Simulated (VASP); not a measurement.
Write the native input for VASP 6.6.1 that does the following.

```yaml
Task: single point
Functional: r2SCAN
Potentials_or_basis: VASP PAW PBE potentials, release 64 (Sn_d, O)
Cutoff: 520 eV
k_mesh: 12 × 12 × 12
Occupations: gaussian, width 0.05 eV
Spin: no spin polarisation
Dipole_correction: no
Further_INCAR_settings: ALGO = Normal; EDIFF = 1e-06; NBANDS = 20
```

SnO2:

```
CELL_PARAMETERS angstrom
1.61709 0.93363 4.87260
-1.61709 0.93363 4.87260
0.00000 -1.86726 4.87260
ATOMIC_POSITIONS crystal
Sn 0.50000 0.50000 0.50000
O 0.23717 0.23717 0.23717
O 0.76283 0.76283 0.76283
```

This cell differs from its parent crystal: strain +0.0150 x Voigt [0, 0, 1, 0, 0, 0].

The input as run:

POSCAR

```
SnO2
1.0
    1.6170930752      0.9336291223      4.8726014728
   -1.6170930752      0.9336291223      4.8726014728
    0.0000000000     -1.8672582446      4.8726014728
Sn O
1 2
Direct
    0.5000000000      0.5000000000      0.5000000000
    0.2371700000      0.2371700000      0.2371700000
    0.7628300000      0.7628300000      0.7628300000
```

INCAR.step1

```
SYSTEM = SnO2
PREC = Accurate
ENCUT = 520
ISMEAR = 0
SIGMA = 0.05
LREAL = .FALSE.
LASPH = .TRUE.
NELM = 80
NBANDS = 20
GGA = PE
ALGO = Normal
EDIFF = 1E-4
LWAVE = .TRUE.
LCHARG = .FALSE.
```

INCAR.step2

```
SYSTEM = SnO2
PREC = Accurate
ENCUT = 520
EDIFF = 1E-6
ISMEAR = 0
SIGMA = 0.05
LREAL = .FALSE.
LASPH = .TRUE.
NELM = 80
ALGO = Normal
ISIF = 2
LWAVE = .FALSE.
LCHARG = .FALSE.
METAGGA = R2SCAN
LMIXTAU = .TRUE.
NBANDS = 20
ISTART = 1
```

KPOINTS

```
regular mesh
0
G
  12 12 12
  0 0 0
```

Potentials or basis: VASP PAW PBE potentials, release 64 (Sn_d, O).

Run with:

```console
$ cat potpaw_PBE.64/Sn_d/POTCAR potpaw_PBE.64/O/POTCAR > POTCAR
$ cp INCAR.step1 INCAR
$ mpirun -np 1 vasp_std > vasp.out
$ cp INCAR.step2 INCAR
$ mpirun -np 1 vasp_std > vasp.out
```

Results of the run:

The pressure is -7.4 GPa. The largest force is 0.758 eV/Å and the band gap on the k mesh is 2.43 eV (least direct gap 2.54 eV).

Caveat: the cell differs from its parent crystal (strain +0.0150 x Voigt [0, 0, 1, 0, 0, 0]); the cell stands under tension; the PAW data sets were made with another functional, which shifts forces and pressure a little; spin-orbit coupling is left out, which moves the levels of the heavy elements.

Wall time 16 min on 1 thread of Intel Xeon 8259CL, on a shared host, peak memory 0.36 GiB.
